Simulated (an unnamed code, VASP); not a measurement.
**Two plane-wave programs on Co**

```xyz
1
Lattice="5.6542 0.0000 0.0000 -2.8271 4.8966 0.0000 0.0000 0.0000 40.8520" Properties=species:S:1:pos:R:3 pbc="T T T"
Co    1.4135    4.0805   30.4358
```

Alike in both runs: task single point; functional PBE; k mesh 6 × 6 × 1; occupations gaussian, width 0.1 eV; collinear spin.

```csv
,VASP,unnamed code
version,VASP 6.6.1,unnamed code
potentials or method,"VASP PAW PBE potentials, release 64 (Co)","scalar-relativistic, plane waves, PAW"
plane-wave cutoff (eV),520,420
valence electrons in the cell,9,17
```

VASP gave:

* gap on the k mesh at the Fermi level (eV): none
* net moment per atom (μB): 3.00
* size of the moment on the site where the two differ most (μB): 2.49

Task: Estimate the unnamed code's values.

Result: gap on the k mesh at the Fermi level (eV): none; net moment per atom (μB): 3.00; size of the moment on the site where the two differ most (μB): 2.97.

Site moments also hang on the region over which each program counts them. A gap of «none» marks a metal or a gap that the smearing closes. VASP's potentials hold 9 valence electrons a cell and the unnamed code's 17, so a difference there can come from the potentials and not from the codes. The unnamed code's warnings: stability check not made.

Run times:

|  | VASP | unnamed code |
| --- | --- | --- |
| wall time | not given | 281 s |
| run on | 1 core | 4 threads |
| processor | virtual AMD Turin | Arm Neoverse V2 |
| launch command | `mpirun -np 1 vasp_std > vasp.out` | `dft run input.yaml --threads 4 --pin off --max-ram 8847MiB --backend cpu --events-out ev --progress --plain --runs-dir out` |

Each run was timed once on a host shared with other jobs, which can slow it. A run may also have computed things that aren't shown. The unnamed code was a development build.
